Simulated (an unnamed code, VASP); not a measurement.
## AlN: VASP beside the unnamed code

```
CELL_PARAMETERS angstrom
0.00000 2.18475 2.18475
2.18475 0.00000 2.18475
2.18475 2.18475 0.00000
ATOMIC_POSITIONS crystal
Al 0.00000 0.00000 0.00000
N 0.25000 0.25000 0.25000
```

Change from the starting cell: strained cell.

Alike in both runs: functional LDA; k mesh 10 × 10 × 10; occupations gaussian, width 0.02 eV; no spin polarisation.

The unnamed code relaxed the structure, and its values are those at the end. VASP's run is a single point on that final structure, the one shown.

```csv
,VASP,unnamed code
version,VASP 6.6.1,unnamed code
potentials or method,"VASP PAW LDA potentials, release 64 (Al, N), cutoff 520 eV","scalar-relativistic, plane waves, PAW"
valence electrons in the cell,8,8
```

VASP gave:

| Item | Value |
| --- | --- |
| gap on the k mesh at the Fermi level (eV) | 3.22 |
| least direct gap on the mesh (eV) | 4.23 |
| pressure (GPa) | -3.2 |

Question: Estimate the unnamed code's values.

Answer: gap on the k mesh at the Fermi level (eV): 3.24; least direct gap on the mesh (eV): 4.22; pressure (GPa): -3.8.

LDA's correlation is that of Perdew and Zunger in VASP and of Perdew and Wang (1992) in the unnamed code. The unnamed code's warnings: stress scf threshold loose.

How long it took:

- unnamed code: 0.99 s of wall time on 2 threads of an AMD EPYC 7R43 (Zen 3), started by `dft run input.yaml --threads 2 --pin off --max-ram 6144MiB --backend cpu --events-out ev --progress --plain --runs-dir out`.

Each time is that of a single run on a shared host, so it is rough. The unnamed code's time covers its whole relaxation. The unnamed code was a development build.
